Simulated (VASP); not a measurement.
# CdS: relaxation of the atoms with r2SCAN

CdS:

```xyz
4
Lattice="4.1688 0.0000 0.0000 -2.0844 3.6103 0.0000 0.0000 0.0000 6.7796" Properties=species:S:1:pos:R:3 pbc="T T T"
Cd    2.0844    1.2034    3.3913
Cd    0.0000    2.4069    0.0015
S     2.0844    1.2034    5.9442
S     0.0000    2.4069    2.5544
```

- Program: VASP 6.6.1
- Task: relaxation of the atoms
- Functional: r2SCAN
- Potentials or basis: VASP PAW PBE potentials, release 64 (Cd, S)
- Cutoff: 520 eV
- k mesh: 9 × 9 × 5
- Occupations: fermi-dirac, width 0.01 eV
- Spin: no spin polarisation
- Dipole correction: no
- Further INCAR settings: ALGO = Normal; EDIFF = 1e-07; IBRION = 2; EDIFFG = -0.02; NSW = 80

```
Pressure after relaxing      : 0.0 GPa
Largest force after relaxing : 0.006 eV/Å
Band gap on the k mesh       : 1.61 eV
```

Forces in eV/Å, atoms in the order of the input:
```
Cd   0.000  0.000 -0.006
Cd   0.000  0.000 -0.006
S    0.000  0.000  0.006
S    0.000  0.000  0.006
```

Final structure:
```xyz
4
Lattice="4.1688 0.0000 0.0000 -2.0844 3.6103 0.0000 0.0000 0.0000 6.7796" Properties=species:S:1:pos:R:3 pbc="T T T"
Cd    2.0844    1.2034    3.3913
Cd    0.0000    2.4069    0.0015
S     2.0844    1.2034    5.9442
S     0.0000    2.4069    2.5544
```

Levels at points of the mesh, in eV from the valence-band top:
```
           k point  band 16  band 17  band 18  band 19  band 20  band 21
(0.00, 0.00, 0.00)    -0.04     0.00     0.00     1.61     3.22     6.99
```

Run time: 3.1 min on 1 thread of Intel(R) Xeon(R) Platinum 8488C (Sapphire Rapids), on a shared host, peak memory 0.27 GiB.

Caveat: the relaxation stopped at its first step, so nothing moved; the PAW data sets were made with another functional, which shifts forces and pressure a little.
